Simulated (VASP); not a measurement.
# Bi: single point with PBEsol

Bi:

```
CELL_PARAMETERS angstrom
4.89274 0.00000 0.00000
0.00000 4.89274 0.00000
0.00000 0.00000 4.89274
ATOMIC_POSITIONS crystal
Bi 0.00000 0.00000 0.00000
```

This isn't the form of Bi at room conditions, which is rhombohedral.

```
Program                : VASP 6.6.1
Task                   : single point
Functional             : PBEsol
Potentials or basis    : VASP PAW PBE potentials, release 64 (Bi_d)
Cutoff                 : 500 eV
k mesh                 : 5 × 5 × 5
Occupations            : methfessel-paxton, width 0.15 eV
Spin                   : no spin polarisation
Dipole correction      : no
Further INCAR settings : ALGO = Normal; EDIFF = 1e-06; NBANDS = 14
```

```json
{"Pressure": "-2.9 GPa", "Band gap on the k mesh": "zero (an odd number of electrons rules out a gap without spin polarisation)"}
```

Levels at points of the mesh, in eV from the Fermi level:
```
           k point  band 3  band 4  band 5  band 6  band 7  band 8  band 9  band 10  band 11  band 12
(0.00, 0.00, 0.00)  -22.80  -22.80  -22.80  -10.24    0.51    0.51    0.51     2.90     5.77     5.77
```

Wall time 11 s on 1 thread of Intel(R) Xeon(R) Platinum 8259CL CPU @ 2.50GHz (Skylake/Cascade Lake), with other jobs on the host, peak memory 0.19 GiB.

Caveat: the PAW data sets were made with another functional, which shifts forces and pressure a little; spin-orbit coupling is left out, which moves the levels of the heavy elements.
